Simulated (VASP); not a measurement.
A run of VASP 6.6.1 is set up as follows.

The input INCAR:

```
SYSTEM = SnBi4Te
PREC = Accurate
ENCUT = 500
EDIFF = 1E-6
ISMEAR = 0
SIGMA = 0.2
LREAL = .False.
LASPH = .True.
NELM = 120
ALGO = Normal
ISIF = 2
LWAVE = .False.
LCHARG = .True.
GGA = PE
LELF = .True.
LVHAR = .True.
NBANDS = 49
GGA_COMPAT = .False.
```

KPOINTS

```
Automatic mesh
0
Gamma
  3 3 3
  0 0 0
```

Contents of POSCAR:

```
SnBi4Te
1.0
    0.0000000000      4.6602585519      4.6602585519
    4.6602585519      0.0000000000      4.6602585519
    4.6602585519      4.6602585519      0.0000000000
Sn Bi Te
1 4 1
Direct
    0.7500000000      0.7500000000      0.7500000000
    0.8817465440      0.3727511520      0.3727511520
    0.3727511520      0.3727511520      0.3727511520
    0.3727511520      0.8817465440      0.3727511520
    0.3727511520      0.3727511520      0.8817465440
    0.0000000000      0.0000000000      0.0000000000
```

Potentials or basis: VASP PAW PBE potentials, release 64 (Sn_d, Bi_d, Te).

Run with:

```sh
$ cat potpaw_PBE.64/Sn_d/POTCAR potpaw_PBE.64/Bi_d/POTCAR potpaw_PBE.64/Te/POTCAR > POTCAR
$ mpirun -np 1 vasp_std > vasp.out
```

Question: Estimate the largest force.

Answer: 0.029 eV/Å.

Question: Estimate the pressure.

Answer: -0.5 GPa.

Question: Predict the band gap on the k mesh.

Answer: Zero (bands 40 and 41 overlap by 0.24 eV).

Forces on the atoms (eV/Å):
```
Sn   0.000  0.000  0.000
Bi   0.017 -0.017 -0.017
Bi   0.017  0.017  0.017
Bi  -0.017  0.017 -0.017
Bi  -0.017 -0.017  0.017
Te   0.000  0.000  0.000
```

Caveat: the k points lie up to 0.39 Å⁻¹ apart; spin-orbit coupling is left out, which moves the levels of the heavy elements.

Timing: the PBE single point behind this (6 atoms in its input) took 56 s on one MPI rank of Intel Xeon 8481C. The host was shared with other jobs.
